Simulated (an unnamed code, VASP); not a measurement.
Two plane-wave programs on AlAs

Contents of INCAR:

```
PREC     = Accurate       # precision mode
ENCUT    = 400            # plane-wave cutoff, eV
EDIFF    = 1E-6           # SCF threshold, eV
ISMEAR   = 0              # smearing method
SIGMA    = 0.05           # smearing width, eV
LREAL    = F              # projectors in reciprocal space
LASPH    = T              # aspherical terms in the spheres
NELM     = 120            # most SCF steps
ALGO     = Normal         # electronic algorithm
ISIF     = 2              # what is computed and relaxed
LWAVE    = F              # write WAVECAR
LCHARG   = F              # write CHGCAR
LDIPOL   = T            
IDIPOL   = 3            
DIPOL    = 0.5 0.5 0.391
GGA      = PE             # functional
IVDW     = 12             # dispersion correction
NBANDS   = 16             # bands
GGA_COMPAT= F            
NELMDL   = -8
```

The input KPOINTS:

```
regular mesh
0
Gamma
  9 9 1
```

File POSCAR:

```
AlAs
1.0
    4.0381638309      0.0000000000      0.0000000000
   -2.0190819154      3.4971524622      0.0000000000
    0.0000000000      0.0000000000     18.4172773539
Al As
2 2
Direct
    0.3333333333      0.6666666667      0.2692384212
    0.0000000000      1.0000000000      0.5368479371
    0.6666666667      0.3333333333      0.2443357894
    0.3333333333      0.6666666667      0.5119453053
```

Input for the unnamed code:

```yaml
crystal:
  lattice:
    - [4.0381638309, 0.0, 0.0]
    - [-2.0190819154, 3.4971524622, 0.0]
    - [0.0, 0.0, 18.4172773539]
  atoms:
    - { symbol: Al, position: [0.3333333333, 0.6666666667, 0.2692384212] }
    - { symbol: As, position: [0.6666666667, 0.3333333333, 0.2443357894] }
    - { symbol: Al, position: [0.0, 1.0, 0.5368479371] }
    - { symbol: As, position: [0.3333333333, 0.6666666667, 0.5119453053] }
basis:
  ecutwfc: 420
kpoints:
  mp_grid: { grid: [9, 9, 1] }
hamiltonian:
  xc: pbe
  pseudopotentials: { kind: paw, paw: { folder: soft_1 } }
  dispersion: d3bj
scf:
  occupations: { method: gaussian, width: 0.05 }
output:
  forces: true
  eigenvalues: true
efield:
  axis: 3
  dipole_correction: true
  ramp_width: 0.04
```

Alike in both runs: task single point; functional PBE; dispersion D3(BJ); k mesh 9 × 9 × 1; occupations gaussian, width 0.05 eV; no spin polarisation.

```csv
,VASP,unnamed code
version,VASP 6.6.1,unnamed code
potentials or method,"VASP PAW PBE potentials, release 64 (Al, As), cutoff 400 eV","scalar-relativistic, plane waves, PAW"
valence electrons in the cell,16,36
```

|  | VASP | unnamed code | unnamed code less VASP |
| --- | --- | --- | --- |
| gap on the k mesh at the Fermi level (eV) | 0.89 | 0.89 | +0.002 |
| least direct gap on the mesh (eV) | 1.22 | 1.22 | +0.009 |
| rms of the force components (eV/Å) | 0.042 | 0.040 | -0.0017 |

VASP's potentials hold 16 valence electrons a cell and the unnamed code's 36, so a difference there can come from the potentials and not from the codes.

Cost of the runs:

|  | unnamed code | VASP |
| --- | --- | --- |
| wall time | 8.9 s | not given |
| run on | 1 thread | 1 core |
| processor | Arm Neoverse V2 | Intel Xeon 6975P-C (Granite Rapids) |
| launch command | `dft run input.yaml --threads 1 --pin off --max-ram 3072MiB --backend cpu --events-out ev --progress --plain --runs-dir out` | `mpirun -np 1 vasp_std > vasp.out` |

Each run was timed once on a host shared with other jobs, which can slow it. A run may also have computed things that aren't shown. The unnamed code was a development build. These times show the scale of the cost.
